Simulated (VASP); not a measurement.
Fe:

```
Fe
1.0
    -1.43325    1.43325    1.43325
     1.43325   -1.43325    1.43325
     1.43325    1.43325   -1.43325
Fe
1
Direct
  0.00000 0.00000 0.00000
```

- Program: VASP 6.6.1
- Task: relaxation of cell and atoms
- Functional: revPBE
- Potentials or basis: VASP PAW PBE potentials, release 64 (Fe)
- Cutoff: 600 eV
- k mesh: 15 × 15 × 15
- Occupations: fermi-dirac, width 0.1 eV
- Spin: no spin polarisation

At the start: pressure -19.3 GPa; volume 11.78 Å³/atom.

Q: How do energy, volume and symmetry change on relaxing?

A: Over 4 steps the energy falls by 73.0 meV/atom and the volume is 10.68 Å³/atom (-9.3 %); space group Im-3m (No. 229, to 0.05 Å).

Step by step:
```csv
step,energy change (eV),largest force (eV/Å),pressure (GPa),volume (Å³)
1,0.0000,0.0000,-19.32,11.78
2,0.0484,0.0000,37.47,9.52
3,-0.0729,0.0000,-0.57,10.70
4,-0.0730,0.0000,-0.12,10.68
```

Final structure:
```xyz
1
Lattice="-1.3874 1.3874 1.3874 1.3874 -1.3874 1.3874 1.3874 1.3874 -1.3874" Properties=species:S:1:pos:R:3 pbc="T T T"
Fe    1.3874    1.3874   -1.3874
```

Caveat: the PAW data sets were made with another functional, which shifts forces and pressure a little; the run has no spin polarisation.

The revPBE cell relaxation behind this needed 25 s on one MPI rank of AMD EPYC 7R13 (Zen 3). Command: `mpirun -np 1 vasp_std > vasp.out`. The host was shared with other jobs, which can slow a run.
